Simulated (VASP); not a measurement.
# Si3Ge2 (P-3m1) in VASP: a series of runs

Si3Ge2 is run at these levels: PBE; tasks: single point, relaxation of cell and atoms.

Everything below comes from runs of VASP 6.6.1. Logs are shortened: lines on timing, memory, paths and dates and some standing lists are left out, and cuts for length are marked.

## (1) The cell of the first run

It takes space group P-3m1 (No. 164, trigonal). Conventional cell: a = 3.770 Å, b = 3.770 Å, c = 7.625 Å, α = 90.00°, β = 90.00°, γ = 120.00°. Within 3.2 Å of Si (site symmetry 3m) lie 3 Si at 2.41 Å and 4 Ge at 2.91 to 2.97 Å. Si (site symmetry -3m) has 6 Ge at 2.57 Å within 3.4 Å. Within 3.5 Å of Ge (site symmetry 3m) lie 7 Si at 2.57 to 2.97 Å and 3 Ge at 3.48 Å.

The cell was generated, and may not be a known phase.

## (2) Single point, PBE

File INCAR:

```
SYSTEM = Si3Ge2
ALGO = Normal ; EDIFF = 1E-6
ENCUT = 500 ; GGA = PE
GGA_COMPAT = .FALSE. ; ISIF = 2
ISMEAR = 0 ; LASPH = .TRUE.
LCHARG = .FALSE. ; LREAL = .FALSE.
LWAVE = .FALSE. ; NBANDS = 28
NELM = 120 ; PREC = Accurate
SIGMA = 0.2
```

File KPOINTS:

```
k-points
0
G
  5 5 3
  0 0 0
```

File POSCAR:

```
Si3Ge2
1.0
    3.7695646767      0.0000000000      0.0000000000
   -1.8847823384      3.2645387712      0.0000000000
    0.0000000000      0.0000000000      7.6250046897
Si Ge
3 2
Direct
    0.6666666667      0.3333333333      0.4318541932
    0.3333333333      0.6666666667      0.5681458068
    0.0000000000      0.0000000000      0.0000000000
    0.6666666667      0.3333333333      0.8216296996
    0.3333333333      0.6666666667      0.1783703004
```

Potentials or basis: VASP PAW PBE potentials, release 64 (Si, Ge_d).

Launch:

```bash
$ cat potpaw_PBE.64/Si/POTCAR potpaw_PBE.64/Ge_d/POTCAR > POTCAR
$ mpirun -np 1 vasp_std > vasp.out
```

OUTCAR:

```text
SYSTEM = Si3Ge2
   EDIFF = 1E-6
   ENCUT = 500
   GGA = PE
   ISIF = 2
   ISMEAR = 0
   LASPH = .TRUE.
   LREAL = .FALSE.
   NELM = 120
   PREC = Accurate

 ion  position               nearest neighbor table
   1  0.667  0.333  0.432-   2 2.41   2 2.41   2 2.41   5 2.91   5 2.91   5 2.91   4 2.97
   2  0.333  0.667  0.568-   1 2.41   1 2.41   1 2.41   4 2.91   4 2.91   4 2.91   5 2.97
   3  0.000  0.000  0.000-   4 2.57   5 2.57   5 2.57   4 2.57   4 2.57   5 2.57
   4  0.667  0.333  0.822-   3 2.57   3 2.57   3 2.57   2 2.91   2 2.91   2 2.91   1 2.97
   5  0.333  0.667  0.178-   3 2.57   3 2.57   3 2.57   1 2.91   1 2.91   1 2.91   2 2.97

  LATTYP: Found a hexagonal cell.
 ALAT       =     3.7695646767
 C/A-ratio  =     2.0227812344

  Lattice vectors:

 A1 = (   3.7695646767,   0.0000000000,   0.0000000000)
 A2 = (  -1.8847823384,   3.2645387712,   0.0000000000)
 A3 = (   0.0000000000,   0.0000000000,   7.6250046897)

Analysis of symmetry for initial positions (statically):
=====================================================================
 Subroutine PRICEL returns:
 Original cell was already a primitive cell.

 Routine SETGRP: Setting up the symmetry group for a
 hexagonal supercell.

 Subroutine GETGRP returns: Found 12 space group operations
 (whereof 12 operations were pure point group operations)
 out of a pool of 24 trial point group operations.

The static configuration has the point symmetry D_3d.

Analysis of symmetry for dynamics (positions and initial velocities):
=====================================================================
 Subroutine PRICEL returns:
 Original cell was already a primitive cell.

 Routine SETGRP: Setting up the symmetry group for a
 hexagonal supercell.

 Subroutine GETGRP returns: Found 12 space group operations
 (whereof 12 operations were pure point group operations)
 out of a pool of 24 trial point group operations.

The dynamic configuration has the point symmetry D_3d.

 Subroutine INISYM returns: Found 12 space group operations
 (whereof 12 operations are pure point group operations),
 and found     1 'primitive' translations

----------------------------------------------------------------------------------------

                                     Primitive cell

[... 81 lines left out ...]
   ENCUT  =  500.0 eV  36.75 Ry    6.06 a.u.   6.87  6.87 13.90*2*pi/ulx,y,z
   NELM   =    120;   NELMIN=  2; NELMDL= -5     # of ELM steps
   EDIFF  = 0.1E-05   stopping-criterion for ELM
   LREAL  =      F    real-space projection
   EDIFFG = 0.1E-04   stopping-criterion for IOM
   NSW    =      0    number of steps for IOM
   IBRION =     -1    ionic relax: 0-MD 1-quasi-New 2-CG
   NFREE  =      0    steps in history (QN), initial steepest desc. (CG)
   ISIF   =      2    stress and relaxation
   ISYM   =      2    0-nonsym 1-usesym 2-fastsym
   POTIM  = 0.5000    time-step for ionic-motion
   TEBEG  =    0.0;   TEEND  =   0.0 temperature during run
   PSTRESS=    0.0 pullay stress
   NELECT =      40.0000    total number of electrons
   NUPDOWN=      -1.0000    fix difference up-down
   EMIN   =  10.00;   EMAX   =-10.00  energy-range for DOS
   EFERMI =   0.00;   METHOD = LEGACY
   ISMEAR =     0;   SIGMA  =   0.20  broadening in eV -4-tet -1-fermi 0-gaus
   EFERMI_NEDOS =   21; number of points for ismear=-14 and -15
   IALGO  =     38    algorithm
   IMIX   =      4    mixing-type and parameters
     AMIX     =   0.40;   BMIX     =  1.00
     AMIX_MAG =   1.60;   BMIX_MAG =  1.00
  volume/ion in A,a.u.               =      18.77       126.64
  Fermi-wavevector in a.u.,A,eV,Ry     =   1.232094  2.328320 20.654395  1.518055
  Thomas-Fermi vector in A             =   2.366878
   LORBIT       =      0    0 simple, 1 ext, 2 COOP (PROOUT), +10 PAW based schemes
   GGA     = PE    functional components
   LHFCALC =     F    Hartree Fock is set to
   AEXX    =    0.0000 exact exchange contribution
   IVDW    =     0    specifies the selected vdW correction
   LEPSILON=     F    determine dielectric tensor
   LRPA    =     F    only Hartree local field effects (RPA)
 non-spin polarized calculation
 Gauss-broadening in eV      SIGMA  =   0.20
  energy-cutoff  :      500.00
  volume of cell :       93.83
 maximum number of plane-waves:      2392
 NGX is ok and might be reduce to    28

 number of electron      39.9999989 magnetization

 Free energy of the ion-electron system (eV)
  ---------------------------------------------------
  ext. energy  EPLUGINS =         0.00000000
  ---------------------------------------------------
  free energy    TOTEN  =       -23.60126349 eV

  energy without entropy =      -23.57304113  energy(sigma->0) =      -23.58715231

 E-fermi :   6.7079     XC(G=0): -10.4319

 val. band max:        6.6127015658   @ k =   0.4000  -0.0000   0.0000
 cond. band min:       6.7351903116   @ k =   0.4000  -0.0000   0.3333
 fundamental gap:      0.1224887458
 Fermi energy:         6.7078946832

 k-point     1 :       0.0000    0.0000    0.0000
  band No.  band energies     occupation
      1     -17.8834      2.00000
      2     -17.8821      2.00000
      3     -17.8799      2.00000
      4     -17.8799      2.00000
      5     -17.8752      2.00000
      6     -17.8752      2.00000
[... 361 lines left out ...]
     27      13.4303      0.00000
     28      14.3077      0.00000

------------------------ aborting loop because EDIFF is reached ----------------------------------------

  FORCE on cell =-STRESS in cart. coord.  units (eV):
  Direction    XX          YY          ZZ          XY          YZ          ZX
  --------------------------------------------------------------------------------------
  -------------------------------------------------------------------------------------
  Total       -0.3513998     -0.3513998      0.0641066      0.0000000     -0.0000000      0.0000000
  in kB       -6.0001065     -6.0001065      1.0946117      0.0000000     -0.0000000      0.0000000
  external PRESSURE =      -3.6352004 kB  Pullay stress =       0.0000000 kB

 VOLUME and BASIS-vectors are now :
 -----------------------------------------------------------------------------
  energy-cutoff  :      500.00
  volume of cell :       93.83
      direct lattice vectors                 reciprocal lattice vectors
     3.769564677  0.000000000  0.000000000     0.265282622  0.153160993  0.000000000
    -1.884782338  3.264538771  0.000000000     0.000000000  0.306321986  0.000000000
     0.000000000  0.000000000  7.625004690     0.000000000  0.000000000  0.131147460

 POSITION                                       TOTAL-FORCE (eV/Angst)
 -----------------------------------------------------------------------------------
      1.88478      1.08818      3.29289        -0.000000      0.000000      0.066698
     -0.00000      2.17636      4.33211        -0.000000     -0.000000     -0.066698
      0.00000      0.00000      0.00000        -0.000000      0.000000      0.000000
      1.88478      1.08818      6.26493         0.000000     -0.000000     -0.072590
     -0.00000      2.17636      1.36007         0.000000      0.000000      0.072590
 -----------------------------------------------------------------------------------
    total drift:                               -0.000000      0.000000      0.000000

  FREE ENERGIE OF THE ION-ELECTRON SYSTEM (eV)
  ---------------------------------------------------
  free  energy   TOTEN  =       -23.6012634940 eV

  energy  without entropy=      -23.5730411282  energy(sigma->0) =      -23.58715231
```

Wall time 50 s (1 thread of Intel Xeon (Emerald Rapids), shared host); peak memory 0.2 GiB.

What came out:

```yaml
Free_energy: -23.6013 eV
Pressure: -0.4 GPa
Largest_force: 0.073 eV/Å
Band_gap_on_the_k_mesh: zero (bands 20 and 21 overlap by 1.92 eV)
```

Forces in eV/Å, atoms in the order of the input:
```
Si   0.000  0.000  0.067
Si   0.000  0.000 -0.067
Si   0.000  0.000  0.000
Ge   0.000  0.000 -0.073
Ge   0.000  0.000  0.073
```

Caveat: the k points lie up to 0.38 Å⁻¹ apart, too coarse for converged energies and pressures of a metal.

## (3) Relaxation of cell and atoms, PBE

This run uses another cell than the first one, of 15.44 Å³/atom.

File INCAR:

```
SYSTEM = Si3Ge2
PREC = Accurate ; ENCUT = 500
EDIFF = 1E-7 ; ISMEAR = 0
SIGMA = 0.2 ; LREAL = .False.
LASPH = .True. ; NELM = 120
ALGO = Normal ; ISIF = 3
LWAVE = .False. ; LCHARG = .False.
GGA = PE ; IBRION = 2
NSW = 36 ; EDIFFG = -0.08
GGA_COMPAT = .False. ; NELMIN = 4
```

File KPOINTS:

```
regular mesh
0
Gamma
  5 5 3
  0 0 0
```

File POSCAR:

```
Si3Ge2
1.0
    3.8559947200      0.0000000000      0.0000000000
   -1.9279973600      3.3393893900      0.0000000000
    0.0000000000      0.0000000000      5.9956736800
Si Ge
3 2
Direct
    0.6666666700      0.3333333300      0.3541093500
    0.3333333300      0.6666666700      0.6458906500
    0.0000000000      0.0000000000      0.0000000000
    0.6666666700      0.3333333300      0.7537643300
    0.3333333300      0.6666666700      0.2462356700
```

Potentials or basis: VASP PAW PBE potentials, release 64 (Si, Ge_d).

Launch:

```bash
$ cat potpaw_PBE.64/Si/POTCAR potpaw_PBE.64/Ge_d/POTCAR > POTCAR
$ mpirun -np 1 vasp_std > vasp.out
```

It took 12 min on 1 thread of Intel Xeon 8481C, shared host; peak memory 0.2 GiB.

The run converged. Its results:

```
Free energy                           : -23.5833 eV
Relaxed volume                        : 18.56 Å³/atom
Relaxed cell                          : a = 3.750 Å, b = 3.750 Å, c = 7.621 Å, α = 90.00°, β = 90.00°, γ = 120.00°
Space group after relaxing (to 0.1 Å) : P-3m1 (No. 164)
Energy gained by relaxing             : 485.6 meV/atom
Ionic steps                           : 30
Pressure after relaxing               : 0.2 GPa
Largest force after relaxing          : 0.056 eV/Å
Band gap on the k mesh                : zero (bands 20 and 21 overlap by 2.01 eV)
```

Forces in eV/Å, atoms in the order of the input:
```
Si   0.000  0.000  0.056
Si   0.000  0.000 -0.056
Si   0.000  0.000  0.000
Ge   0.000  0.000 -0.036
Ge   0.000  0.000  0.036
```

Stress tensor (GPa, compression positive):
```
0.17 0.00 0.00
0.00 0.17 0.00
0.00 0.00 0.40
```

The path:
| step | energy change (eV) | largest force (eV/Å) | pressure (GPa) | volume (Å³) |
| --- | --- | --- | --- | --- |
| 1 | 0.0000 | 2.2890 | 24.53 | 77.20 |
| 2 | -1.2270 | 0.1842 | -5.72 | 106.73 |
| 3 | -1.4075 | 0.4466 | -0.44 | 96.84 |
| 4 | -1.4076 | 0.4255 | -0.74 | 97.26 |
| 5 | -1.4703 | 0.3546 | -0.78 | 96.68 |
| 6 | -1.6400 | 0.6596 | 0.01 | 94.74 |
| 7 | -1.7652 | 0.9894 | 2.81 | 90.06 |
| 8 | -1.7975 | 0.9215 | 1.70 | 90.78 |
| 9 | -1.8103 | 0.8904 | 0.68 | 91.43 |
| 10 | -1.8321 | 0.8956 | -1.21 | 92.69 |
| 11 | -1.8700 | 0.7470 | -4.26 | 95.07 |
| 12 | -1.8698 | 0.7967 | -3.31 | 94.20 |
| 13 | -1.9345 | 0.7798 | -3.20 | 93.38 |
| 14 | -2.0087 | 0.7168 | -2.57 | 91.78 |
| 15 | -2.0878 | 0.7107 | -0.59 | 89.69 |
| 16 | -2.1508 | 0.5752 | 3.88 | 85.79 |
| 17 | -2.2129 | 0.4484 | 3.74 | 86.05 |
| 18 | -2.2925 | 0.1475 | 3.99 | 86.73 |
| 19 | -2.2976 | 0.1119 | 4.15 | 86.86 |
| 20 | -2.3498 | 0.0950 | 0.83 | 90.04 |
| 21 | -2.3533 | 0.1596 | -0.20 | 91.17 |
| 22 | -2.3607 | 0.1723 | -0.21 | 91.34 |
| 23 | -2.3837 | 0.2192 | -0.25 | 91.84 |
| 24 | -2.3926 | 0.4198 | -0.42 | 92.74 |
| 25 | -2.3999 | 0.3375 | -0.38 | 92.32 |
| 26 | -2.4004 | 0.3551 | -0.40 | 92.41 |
| 27 | -2.4078 | 0.3150 | -0.04 | 92.21 |
| 28 | -2.4107 | 0.2628 | 0.38 | 91.99 |
| 29 | -2.4215 | 0.1436 | 0.31 | 92.31 |
| 30 | -2.4279 | 0.0557 | 0.25 | 92.81 |

Final structure:
```
Si Ge
1.0
     3.74998    0.00000    0.00000
    -1.87499    3.24757    0.00000
     0.00000    0.00000    7.62095
Si Ge
3 2
Direct
  0.66667 0.33333 0.43075
  0.33333 0.66667 0.56925
  0.00000 0.00000 0.00000
  0.66667 0.33333 0.81975
  0.33333 0.66667 0.18025
```

Levels at points of the mesh, in eV from the Fermi level:
```csv
k point,band 17,band 18,band 19,band 20,band 21,band 22,band 23,band 24
"(0.00, 0.00, 0.00)",-0.88,0.11,0.11,1.16,1.75,1.75,2.37,2.94
```

Caveat: the k points lie up to 0.39 Å⁻¹ apart in the final cell, too coarse for converged energies and pressures of a metal; the volume moved by over 15 % at a fixed basis, so the end points are rough; the relaxation stopped at a loose force limit of 0.08 eV/Å, so its end isn't a converged minimum.

The gap in the log of VASP goes by the Fermi energy; the results here count the filled bands.